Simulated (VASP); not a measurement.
# BaTiO3 (R3m) in VASP: notebook

Runs on BaTiO3. Level: LDA. Tasks: single point.

All numbers are computed with VASP 6.6.1; they aren't measurements. Logs are shortened: lines on timing, memory, paths and dates and some standing lists are left out, and cuts for length are marked.

### Step 1. The cell of the first run

Symmetry: R3m, No. 160, trigonal system. The conventional cell has a = 5.576 Å, b = 5.576 Å, c = 6.842 Å, α = 90.00°, β = 90.00°, γ = 120.00°. Ba (site symmetry 3m) has 12 O at 2.74 to 2.84 Å and 8 Ti at 3.36 to 3.48 Å within 3.6 Å. Ti (site symmetry 3m) has 6 O at 1.89 to 2.06 Å within 2.5 Å. Within 2.5 Å of O (site symmetry m) lie 2 Ti at 1.89 to 2.06 Å.

### Step 2. Single point, LDA

Input file INCAR:

```
SYSTEM = BaTiO3
PREC = Accurate
ENCUT = 600
EDIFF = 1E-6
ISMEAR = 0
SIGMA = 0.02
LREAL = .False.
LASPH = .True.
NELM = 120
ALGO = Normal
ISIF = 2
LWAVE = .False.
LCHARG = .False.
GGA = CA
NBANDS = 28
GGA_COMPAT = .False.
```

Input file KPOINTS:

```
Automatic mesh
0
Gamma
  6 6 6
  0 0 0
```

Input file POSCAR:

```
BaTiO3
1.0
    2.7879170996      1.6096046879      2.2805008960
   -2.7879170996      1.6096046879      2.2805008960
    0.0000000000     -3.2192093759      2.2805008960
Ba Ti O
1 1 3
Direct
    0.0005222430      0.0005222430      0.0005222430
    0.5093382127      0.5093382127      0.5093382127
    0.4910325070      0.4910325070      0.9867745302
    0.4910325070      0.9867745302      0.4910325070
    0.9867745302      0.4910325070      0.4910325070
```

Potentials or basis: VASP PAW LDA potentials, release 64 (Ba_sv, Ti_sv, O).

Launch:

```console
> cat potpaw_LDA.64/Ba_sv/POTCAR potpaw_LDA.64/Ti_sv/POTCAR potpaw_LDA.64/O/POTCAR > POTCAR
> mpirun -np 1 vasp_std > vasp.out
```

OUTCAR:

```text
SYSTEM = BaTiO3
   PREC = Accurate
   ENCUT = 600
   EDIFF = 1E-6
   ISMEAR = 0
   LREAL = .False.
   LASPH = .True.
   NELM = 120
   ISIF = 2
   GGA = CA

 ion  position               nearest neighbor table
   1  0.001  0.001  0.001-   3 2.74   4 2.74   5 2.74   3 2.79   3 2.79   5 2.79   4 2.79   4 2.79
                             5 2.79   3 2.84   4 2.84   5 2.84   2 3.36   2 3.40   2 3.40   2 3.40
   2  0.509  0.509  0.509-   4 1.89   5 1.89   3 1.89   4 2.06   5 2.06   3 2.06   1 3.36   1 3.40
                             1 3.40   1 3.40   1 3.44   1 3.44   1 3.44   1 3.48
   3  0.491  0.491  0.987-   2 1.89   2 2.06   1 2.74   1 2.79   1 2.79   1 2.84
   4  0.491  0.987  0.491-   2 1.89   2 2.06   1 2.74   1 2.79   1 2.79   1 2.84
   5  0.987  0.491  0.491-   2 1.89   2 2.06   1 2.74   1 2.79   1 2.79   1 2.84

  LATTYP: Found a trigonal (rhomboedric) cell.
 ALAT       =     3.9451227284
 COS(alpha) =     0.0012226832

  Lattice vectors:

 A1 = (   2.7879170996,   1.6096046879,   2.2805008960)
 A2 = (  -2.7879170996,   1.6096046879,   2.2805008960)
 A3 = (   0.0000000000,  -3.2192093759,   2.2805008960)

Analysis of symmetry for initial positions (statically):
=====================================================================
 Subroutine PRICEL returns:
 Original cell was already a primitive cell.

 Routine SETGRP: Setting up the symmetry group for a
 trigonal (rhombohedral) supercell.

 Subroutine GETGRP returns: Found  6 space group operations
 (whereof  6 operations were pure point group operations)
 out of a pool of 12 trial point group operations.

The static configuration has the point symmetry C_3v.

Analysis of symmetry for dynamics (positions and initial velocities):
=====================================================================
 Subroutine PRICEL returns:
 Original cell was already a primitive cell.

 Routine SETGRP: Setting up the symmetry group for a
 trigonal (rhombohedral) supercell.

 Subroutine GETGRP returns: Found  6 space group operations
 (whereof  6 operations were pure point group operations)
 out of a pool of 12 trial point group operations.

The dynamic configuration has the point symmetry C_3v.

 Subroutine INISYM returns: Found  6 space group operations
 (whereof  6 operations are pure point group operations),
 and found     1 'primitive' translations

----------------------------------------------------------------------------------------

                                     Primitive cell

[... 92 lines left out ...]
   LSORBIT =      F    spin-orbit coupling
   LASPH  =      T    aspherical Exc in radial PAW
   ENCUT  =  600.0 eV  44.10 Ry    6.64 a.u.   7.88  7.88  7.88*2*pi/ulx,y,z
   NELM   =    120;   NELMIN=  2; NELMDL= -5     # of ELM steps
   EDIFF  = 0.1E-05   stopping-criterion for ELM
   LREAL  =      F    real-space projection
   EDIFFG = 0.1E-04   stopping-criterion for IOM
   NSW    =      0    number of steps for IOM
   IBRION =     -1    ionic relax: 0-MD 1-quasi-New 2-CG
   NFREE  =      0    steps in history (QN), initial steepest desc. (CG)
   ISIF   =      2    stress and relaxation
   ISYM   =      2    0-nonsym 1-usesym 2-fastsym
   POTIM  = 0.5000    time-step for ionic-motion
   TEBEG  =    0.0;   TEEND  =   0.0 temperature during run
   PSTRESS=    0.0 pullay stress
   NELECT =      40.0000    total number of electrons
   NUPDOWN=      -1.0000    fix difference up-down
   EMIN   =  10.00;   EMAX   =-10.00  energy-range for DOS
   EFERMI =   0.00;   METHOD = LEGACY
   ISMEAR =     0;   SIGMA  =   0.02  broadening in eV -4-tet -1-fermi 0-gaus
   EFERMI_NEDOS =   21; number of points for ismear=-14 and -15
   IALGO  =     38    algorithm
   IMIX   =      4    mixing-type and parameters
     AMIX     =   0.40;   BMIX     =  1.00
     AMIX_MAG =   1.60;   BMIX_MAG =  1.00
  volume/ion in A,a.u.               =      12.28        82.87
  Fermi-wavevector in a.u.,A,eV,Ry     =   1.419171  2.681844 27.402752  2.014045
  Thomas-Fermi vector in A             =   2.540219
   LORBIT       =      0    0 simple, 1 ext, 2 COOP (PROOUT), +10 PAW based schemes
   GGA     = CA    functional components
   LHFCALC =     F    Hartree Fock is set to
   AEXX    =    0.0000 exact exchange contribution
   IVDW    =     0    specifies the selected vdW correction
   LEPSILON=     F    determine dielectric tensor
   LRPA    =     F    only Hartree local field effects (RPA)
 non-spin polarized calculation
 Gauss-broadening in eV      SIGMA  =   0.02
  energy-cutoff  :      600.00
  volume of cell :       61.40
 maximum number of plane-waves:      2103
   NGX = 15   NGY = 15   NGZ = 15

 number of electron      40.0000014 magnetization

 Free energy of the ion-electron system (eV)
  ---------------------------------------------------
  ext. energy  EPLUGINS =         0.00000000
  ---------------------------------------------------
  free energy    TOTEN  =       -44.16569593 eV

  energy without entropy =      -44.16569593  energy(sigma->0) =      -44.16569593

 E-fermi :   3.9365     XC(G=0): -11.9530

 val. band max:        3.8365544624   @ k =   0.5000   0.5000   0.5000
 cond. band min:       5.9278913758   @ k =   0.0000   0.0000   0.0000
 fundamental gap:      2.0913369134
 Fermi energy:         3.9364925204

 k-point     1 :       0.0000    0.0000    0.0000
  band No.  band energies     occupation
      1     -51.6944      2.00000
      2     -28.3611      2.00000
      3     -28.3611      2.00000
      4     -28.3533      2.00000
      5     -20.7212      2.00000
      6     -12.8042      2.00000
[... 733 lines left out ...]
     27      12.1828      0.00000
     28      12.7085      0.00000

 [... further k-points ...]
[... 5 lines left out ...]
  --------------------------------------------------------------------------------------
  -------------------------------------------------------------------------------------
  Total        0.8993667      0.8993667      0.8764185      0.0000000     -0.0000000      0.0000000
  in kB       23.4674996     23.4674996     22.8687030      0.0000000     -0.0000000      0.0000000
  external PRESSURE =      23.2679007 kB  Pullay stress =       0.0000000 kB

 VOLUME and BASIS-vectors are now :
 -----------------------------------------------------------------------------
  energy-cutoff  :      600.00
  volume of cell :       61.40
      direct lattice vectors                 reciprocal lattice vectors
     2.787917100  1.609604688  2.280500896     0.179345361  0.103545093  0.146166719
    -2.787917100  1.609604688  2.280500896    -0.179345361  0.103545093  0.146166719
     0.000000000 -3.219209376  2.280500896     0.000000000 -0.207090185  0.146166719

 POSITION                                       TOTAL-FORCE (eV/Angst)
 -----------------------------------------------------------------------------------
      0.00000     -0.00000      0.00357        -0.000000      0.000000     -0.035145
      0.00000     -0.00000      3.48464        -0.000000      0.000000     -0.087700
      0.00000     -1.59590      4.48994        -0.000000     -0.037768      0.040948
     -1.38209      0.79795      4.48994        -0.032708      0.018884      0.040948
      1.38209      0.79795      4.48994         0.032708      0.018884      0.040948
 -----------------------------------------------------------------------------------
    total drift:                                0.000000      0.000001      0.000693

  FREE ENERGIE OF THE ION-ELECTRON SYSTEM (eV)
  ---------------------------------------------------
  free  energy   TOTEN  =       -44.1656959335 eV

  energy  without entropy=      -44.1656959335  energy(sigma->0) =      -44.16569593
```

Run time: 74 s. Hardware: 1 thread of Intel Xeon (Emerald Rapids), shared host; peak memory 0.2 GiB.

What came out:

```
Free energy            : -44.1657 eV
Pressure               : 2.3 GPa
Largest force          : 0.088 eV/Å
Band gap on the k mesh : 2.09 eV (least direct gap 2.33 eV)
```

Forces on the atoms (eV/Å):
```
Ba   0.000  0.000 -0.035
Ti   0.000  0.000 -0.088
O    0.000 -0.038  0.041
O   -0.033  0.019  0.041
O    0.033  0.019  0.041
```

Caveat: spin-orbit coupling is left out, which moves the levels of the heavy elements.

### Step 3. Single point, LDA (11.54 Å³/atom)

This run uses another cell than the first one, of 11.54 Å³/atom.

Input file INCAR:

```
SYSTEM = BaTiO3
PREC     = Accurate       ! precision mode
ENCUT    = 600            ! plane-wave cutoff, eV
EDIFF    = 1E-6           ! SCF threshold, eV
ISMEAR   = 0              ! smearing method
SIGMA    = 0.02           ! smearing width, eV
LREAL    = .False.        ! projectors in reciprocal space
LASPH    = .True.         ! aspherical terms in the spheres
NELM     = 120            ! most SCF steps
ALGO     = Normal         ! electronic algorithm
ISIF     = 2              ! what is computed and relaxed
LWAVE    = .False.        ! write WAVECAR
LCHARG   = .False.        ! write CHGCAR
GGA      = CA             ! functional
NBANDS   = 28             ! bands
GGA_COMPAT= .False.
```

KPOINTS is that of step 2.

Input file POSCAR:

```
BaTiO3
1.0
    2.7328435566      1.5778079630      2.2309419514
   -2.7328435566      1.5778079630      2.2309419514
    0.0000000000     -3.1556159260      2.2309419514
Ba Ti O
1 1 3
Direct
   -0.0042010712     -0.0042010712     -0.0042010712
    0.4959130308      0.4959130308      0.4959130308
    0.4956665880      0.4956665880      0.9956548641
    0.4956665880      0.9956548641      0.4956665880
    0.9956548641      0.4956665880      0.4956665880
```

Potentials or basis: VASP PAW LDA potentials, release 64 (Ba_sv, Ti_sv, O).

Launch:

```console
> cat potpaw_LDA.64/Ba_sv/POTCAR potpaw_LDA.64/Ti_sv/POTCAR potpaw_LDA.64/O/POTCAR > POTCAR
> mpirun -np 1 vasp_std > vasp.out
```

OUTCAR:

```text
SYSTEM = BaTiO3
   PREC = Accurate
   ENCUT = 600
   EDIFF = 1E-6
   ISMEAR = 0
   LREAL = .False.
   LASPH = .True.
   NELM = 120
   ISIF = 2
   GGA = CA

 ion  position               nearest neighbor table
   1  0.996  0.996  0.996-   3 2.73   4 2.73   5 2.73   5 2.73   4 2.73   4 2.73   5 2.73   3 2.73
                             3 2.73   3 2.73   4 2.73   5 2.73   2 3.35   2 3.35   2 3.35   2 3.35
   2  0.496  0.496  0.496-   3 1.93   4 1.93   5 1.93   3 1.93   4 1.93   5 1.93   1 3.35   1 3.35
                             1 3.35   1 3.35   1 3.35   1 3.35   1 3.35   1 3.35
   3  0.496  0.496  0.996-   2 1.93   2 1.93   1 2.73   1 2.73   1 2.73   1 2.73
   4  0.496  0.996  0.496-   2 1.93   2 1.93   1 2.73   1 2.73   1 2.73   1 2.73
   5  0.996  0.496  0.496-   2 1.93   2 1.93   1 2.73   1 2.73   1 2.73   1 2.73

  LATTYP: Found a trigonal (rhomboedric) cell.
 ALAT       =     3.8645845654
 COS(alpha) =    -0.0001241342

  Lattice vectors:

 A1 = (   2.7328435566,   1.5778079630,   2.2309419514)
 A2 = (  -2.7328435566,   1.5778079630,   2.2309419514)
 A3 = (   0.0000000000,  -3.1556159260,   2.2309419514)

Analysis of symmetry for initial positions (statically):
=====================================================================
 Subroutine PRICEL returns:
 Original cell was already a primitive cell.

 Routine SETGRP: Setting up the symmetry group for a
 trigonal (rhombohedral) supercell.

 Subroutine GETGRP returns: Found  6 space group operations
 (whereof  6 operations were pure point group operations)
 out of a pool of 12 trial point group operations.

The static configuration has the point symmetry C_3v.

Analysis of symmetry for dynamics (positions and initial velocities):
=====================================================================
 Subroutine PRICEL returns:
 Original cell was already a primitive cell.

 Routine SETGRP: Setting up the symmetry group for a
 trigonal (rhombohedral) supercell.

 Subroutine GETGRP returns: Found  6 space group operations
 (whereof  6 operations were pure point group operations)
 out of a pool of 12 trial point group operations.

The dynamic configuration has the point symmetry C_3v.

 Subroutine INISYM returns: Found  6 space group operations
 (whereof  6 operations are pure point group operations),
 and found     1 'primitive' translations

----------------------------------------------------------------------------------------

                                     Primitive cell

  volume of cell :      57.7176

  direct lattice vectors                    reciprocal lattice vectors
     2.732843557  1.577807963  2.230941951     0.182959613  0.105631782  0.149413719
    -2.732843557  1.577807963  2.230941951    -0.182959613  0.105631782  0.149413719
     0.000000000 -3.155615926  2.230941951     0.000000000 -0.211263564  0.149413719

  length of vectors
     3.864584565  3.864584565  3.864584565     0.258760029  0.258760029  0.258760029

  position of ions in fractional coordinates (direct lattice)
     0.995798929  0.995798929  0.995798929
     0.495913031  0.495913031  0.495913031
     0.495666588  0.495666588  0.995654864
     0.495666588  0.995654864  0.495666588
     0.995654864  0.495666588  0.495666588

  ion indices of the primitive-cell ions
   primitive index   ion index
                 1           1
[... 25 lines left out ...]

 Subroutine IBZKPT returns following result:
 ===========================================

 Found     32 irreducible k-points:

 Following reciprocal coordinates:
            Coordinates               Weight
  0.000000  0.000000  0.000000      1.000000
  0.166667 -0.000000  0.000000      6.000000
  0.333333 -0.000000  0.000000      6.000000
  0.500000 -0.000000  0.000000      3.000000
  0.166667  0.166667 -0.000000      6.000000
  0.333333  0.166667  0.000000     12.000000
[... 16 lines left out ...]
  0.500000  0.500000  0.166667      6.000000
 -0.333333  0.500000  0.166667     12.000000
 [... further k-points ...]
   k-points           NKPTS =     32   k-points in BZ     NKDIM =     32   number of bands    NBANDS=     28
   number of dos      NEDOS =    301   number of ions     NIONS =      5
   total plane-waves  NPLWV =  32768
   dimension x,y,z NGX =    32 NGY =   32 NGZ =   32
   dimension x,y,z NGXF=    64 NGYF=   64 NGZF=   64
   ions per type =               1   1   3
   NGX,Y,Z   is equivalent  to a cutoff of  13.77, 13.77, 13.77 a.u.
   NGXF,Y,Z  is equivalent  to a cutoff of  27.53, 27.53, 27.53 a.u.
 SYSTEM =  BaTiO3
   PREC   = accura    normal or accurate (medium, high low for compatibility)
   ISTART =      0    job   : 0-new  1-cont  2-samecut
   ICHARG =      2    charge: 1-file 2-atom 10-const
   ISPIN  =      1    spin polarized calculation?
   LNONCOLLINEAR =      F non collinear calculations
   LSORBIT =      F    spin-orbit coupling
   LASPH  =      T    aspherical Exc in radial PAW
   ENCUT  =  600.0 eV  44.10 Ry    6.64 a.u.   7.72  7.72  7.72*2*pi/ulx,y,z
   NELM   =    120;   NELMIN=  2; NELMDL= -5     # of ELM steps
   EDIFF  = 0.1E-05   stopping-criterion for ELM
   LREAL  =      F    real-space projection
   EDIFFG = 0.1E-04   stopping-criterion for IOM
   NSW    =      0    number of steps for IOM
   IBRION =     -1    ionic relax: 0-MD 1-quasi-New 2-CG
   NFREE  =      0    steps in history (QN), initial steepest desc. (CG)
   ISIF   =      2    stress and relaxation
   ISYM   =      2    0-nonsym 1-usesym 2-fastsym
   POTIM  = 0.5000    time-step for ionic-motion
   TEBEG  =    0.0;   TEEND  =   0.0 temperature during run
   PSTRESS=    0.0 pullay stress
   NELECT =      40.0000    total number of electrons
   NUPDOWN=      -1.0000    fix difference up-down
   EMIN   =  10.00;   EMAX   =-10.00  energy-range for DOS
   EFERMI =   0.00;   METHOD = LEGACY
   ISMEAR =     0;   SIGMA  =   0.02  broadening in eV -4-tet -1-fermi 0-gaus
   EFERMI_NEDOS =   21; number of points for ismear=-14 and -15
   IALGO  =     38    algorithm
   IMIX   =      4    mixing-type and parameters
     AMIX     =   0.40;   BMIX     =  1.00
     AMIX_MAG =   1.60;   BMIX_MAG =  1.00
  volume/ion in A,a.u.               =      11.54        77.90
  Fermi-wavevector in a.u.,A,eV,Ry     =   1.448745  2.737731 28.556761  2.098863
  Thomas-Fermi vector in A             =   2.566551
   LORBIT       =      0    0 simple, 1 ext, 2 COOP (PROOUT), +10 PAW based schemes
   GGA     = CA    functional components
   LHFCALC =     F    Hartree Fock is set to
   AEXX    =    0.0000 exact exchange contribution
   IVDW    =     0    specifies the selected vdW correction
   LEPSILON=     F    determine dielectric tensor
   LRPA    =     F    only Hartree local field effects (RPA)
 non-spin polarized calculation
 Gauss-broadening in eV      SIGMA  =   0.02
  energy-cutoff  :      600.00
  volume of cell :       57.72
 maximum number of plane-waves:      1956
   NGX = 15   NGY = 15   NGZ = 15

 number of electron      40.0000001 magnetization

 Free energy of the ion-electron system (eV)
  ---------------------------------------------------
  ext. energy  EPLUGINS =         0.00000000
  ---------------------------------------------------
  free energy    TOTEN  =       -43.98377297 eV

  energy without entropy =      -43.98377297  energy(sigma->0) =      -43.98377297

 E-fermi :   4.6396     XC(G=0): -12.2830

 val. band max:        4.3900446109   @ k =   0.5000   0.5000   0.5000
 cond. band min:       6.2346275656   @ k =   0.0000   0.0000   0.0000
 fundamental gap:      1.8445829547
 Fermi energy:         4.6395809485

 k-point     1 :       0.0000    0.0000    0.0000
  band No.  band energies     occupation
      1     -51.0470      2.00000
      2     -27.7328      2.00000
      3     -27.7327      2.00000
      4     -27.7327      2.00000
      5     -20.0890      2.00000
      6     -12.4027      2.00000
[... 733 lines left out ...]
     27      13.0677      0.00000
     28      13.6230      0.00000

 [... further k-points ...]
[... 5 lines left out ...]
  --------------------------------------------------------------------------------------
  -------------------------------------------------------------------------------------
  Total        5.2905447      5.2905447      5.3111960      0.0000000      0.0000000      0.0000000
  in kB      146.8596661    146.8596660    147.4329227      0.0000000      0.0000000      0.0000000
  external PRESSURE =     147.0507516 kB  Pullay stress =       0.0000000 kB

 VOLUME and BASIS-vectors are now :
 -----------------------------------------------------------------------------
  energy-cutoff  :      600.00
  volume of cell :       57.72
      direct lattice vectors                 reciprocal lattice vectors
     2.732843557  1.577807963  2.230941951     0.182959613  0.105631782  0.149413719
    -2.732843557  1.577807963  2.230941951    -0.182959613  0.105631782  0.149413719
     0.000000000 -3.155615926  2.230941951     0.000000000 -0.211263564  0.149413719

 POSITION                                       TOTAL-FORCE (eV/Angst)
 -----------------------------------------------------------------------------------
      0.00000      0.00000      6.66471        -0.000000     -0.000000     -0.001199
      0.00000      0.00000      3.31906        -0.000000     -0.000000     -0.001860
      0.00000     -1.57777      4.43285        -0.000000     -0.000764      0.001020
     -1.36639      0.78889      4.43285        -0.000662      0.000382      0.001020
      1.36639      0.78889      4.43285         0.000662      0.000382      0.001020
 -----------------------------------------------------------------------------------
    total drift:                                0.000000     -0.000000     -0.000083

  FREE ENERGIE OF THE ION-ELECTRON SYSTEM (eV)
  ---------------------------------------------------
  free  energy   TOTEN  =       -43.9837729708 eV

  energy  without entropy=      -43.9837729708  energy(sigma->0) =      -43.98377297
```

It took 38 s on 1 thread of Intel Xeon 8481C, shared host; peak memory 0.2 GiB.

What came out:

```yaml
Free_energy: -43.9838 eV
Pressure: 14.7 GPa
Band_gap_on_the_k_mesh: 1.84 eV (least direct gap 1.86 eV)
```

Caveat: the cell stands under pressure; spin-orbit coupling is left out, which moves the levels of the heavy elements. A k mesh can miss the band edges.
